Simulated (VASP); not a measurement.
Wanted: the native input for a VASP 6.6.1 run.

- Task: single point
- Functional: HSE06
- Potentials or basis: VASP PAW PBE potentials, release 64 (Mg, O)
- Cutoff: 520 eV
- k mesh: 6 × 6 × 6
- Occupations: gaussian, width 0.01 eV
- Spin: no spin polarisation
- Dipole correction: no
- Grid for exact exchange (PRECFOCK): Normal
- Further INCAR settings: ALGO = Normal; EDIFF = 1e-06; NBANDS = 11
- Share of exact exchange: 0.25
- Screening parameter: 0.2079 1/Å

The system is MgO.

```
CELL_PARAMETERS angstrom
0.01508 2.10139 2.08630
2.10139 0.01508 2.08630
2.11647 2.11647 0.00000
ATOMIC_POSITIONS crystal
Mg 0.00000 0.00000 0.00000
O 0.50000 0.50000 0.50000
```

One way to write it, as run:

POSCAR

```
MgO
1.0
    0.0150839621      2.1013882587      2.0863042966
    2.1013882587      0.0150839621      2.0863042966
    2.1164722208      2.1164722208      0.0000000000
Mg O
1 1
Direct
    0.0000000000      0.0000000000      0.0000000000
    0.5000000000      0.5000000000      0.5000000000
```

INCAR.step1

```
PREC     = Accurate       # precision mode
ENCUT    = 520            # plane-wave cutoff, eV
EDIFF    = 1E-5           # SCF threshold, eV
ISMEAR   = 0              # smearing method
SIGMA    = 0.01           # smearing width, eV
LREAL    = F              # projectors in reciprocal space
LASPH    = T              # aspherical terms in the spheres
NELM     = 120            # most SCF steps
ALGO     = Normal         # electronic algorithm
ISIF     = 2              # what is computed and relaxed
LWAVE    = T              # write WAVECAR
NBANDS   = 11             # bands
GGA      = PE             # functional
GGA_COMPAT= F
```

INCAR.step2

```
PREC     = Accurate       # precision mode
ENCUT    = 520            # plane-wave cutoff, eV
EDIFF    = 1E-6           # SCF threshold, eV
ISMEAR   = 0              # smearing method
SIGMA    = 0.01           # smearing width, eV
LREAL    = F              # projectors in reciprocal space
LASPH    = T              # aspherical terms in the spheres
NELM     = 120            # most SCF steps
ALGO     = Normal         # electronic algorithm
ISIF     = 2              # what is computed and relaxed
LWAVE    = F              # write WAVECAR
LCHARG   = T              # write CHGCAR
GGA      = PE             # functional
LHFCALC  = T              # exact exchange
HFSCREEN = 0.2079         # screening, 1/A
PRECFOCK = Normal       
LELF     = T              # ELF
LVHAR    = T            
NBANDS   = 11             # bands
ISTART   = 1            
GGA_COMPAT= F
```

KPOINTS

```
Automatic mesh
0
Gamma
  6 6 6
```

Potentials or basis: VASP PAW PBE potentials, release 64 (Mg, O).

Command:

```sh
$ cat potpaw_PBE.64/Mg/POTCAR potpaw_PBE.64/O/POTCAR > POTCAR
$ cp INCAR.step1 INCAR
$ mpirun -np 1 vasp_std > vasp.out
$ cp INCAR.step2 INCAR
$ mpirun -np 1 vasp_std > vasp.out
```

Results of the run:

```yaml
Pressure: 0.8 GPa
Band_gap_on_the_k_mesh: 6.52 eV
```

Caveat: the k points lie up to 0.43 Å⁻¹ apart; the PAW data sets were made with another functional, which shifts forces and pressure a little.

Run time: 30 min on 1 thread of Oxide Virtual Turin-like Processor, with other jobs on the host, peak memory 0.22 GiB.
